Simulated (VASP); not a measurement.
Runs of VASP 6.6.1 on KCl. The structure is that of space group Fm-3m (No. 225), or close to it. The cells are those of the table. 

| level | cell | smearing | gap on the mesh (eV) | pressure (GPa) |
| --- | --- | --- | --- | --- |
| r2SCAN | a = 4.533 Å, angles 58.8°, 2 atoms | gaussian 0.01 eV | 5.71 | -0.5 |
| r2SCAN | a = 4.448, b = 4.448, c = 4.372 Å, angles 60.6, 60.6, 61.1°, 2 atoms | gaussian 0.01 eV | 5.80 | 0.0 |
| PBE | a = 4.456, b = 4.456, c = 4.464 Å, angles 59.9, 59.9, 60.1°, 2 atoms | fermi-dirac 0.02 eV | 5.16 | (c) |
| r2SCAN | a = 4.456, b = 4.456, c = 4.464 Å, angles 59.9, 59.9, 60.1°, 2 atoms | gaussian 0.01 eV | 5.81 | (b) |
| PBE | a = 4.448, b = 4.448, c = 4.372 Å, angles 60.6, 60.6, 61.1°, 2 atoms | fermi-dirac 0.02 eV | 5.16 | 0.8 |
| PBE | a = 4.533 Å, angles 58.8°, 2 atoms | fermi-dirac 0.02 eV | (a) | 0.3 |

Alike in all rows: task single point; potentials or basis VASP PAW PBE potentials, release 64 (K_sv, Cl); no spin polarisation; k mesh 8 × 8 × 8; cutoff (eV) 520.

Estimate the missing entries.

(a) 5.07; (b) -0.1; (c) 0.7.

Caveats: the PAW data sets were made with another functional, which shifts forces and pressure a little (at least some runs).

A k mesh can miss the band edges.

Wall time of the runs with 2 atoms in the input: PBE single point (3 runs), 27 to 51 s each; r2SCAN single point (3 runs), 1.9 to 2.5 min each. They ran on one MPI rank of Intel Xeon 6975P-C (Granite Rapids). Launch command: `mpirun -np 1 vasp_std > vasp.out`. This isn't a like-for-like benchmark. The hosts were shared with other jobs.
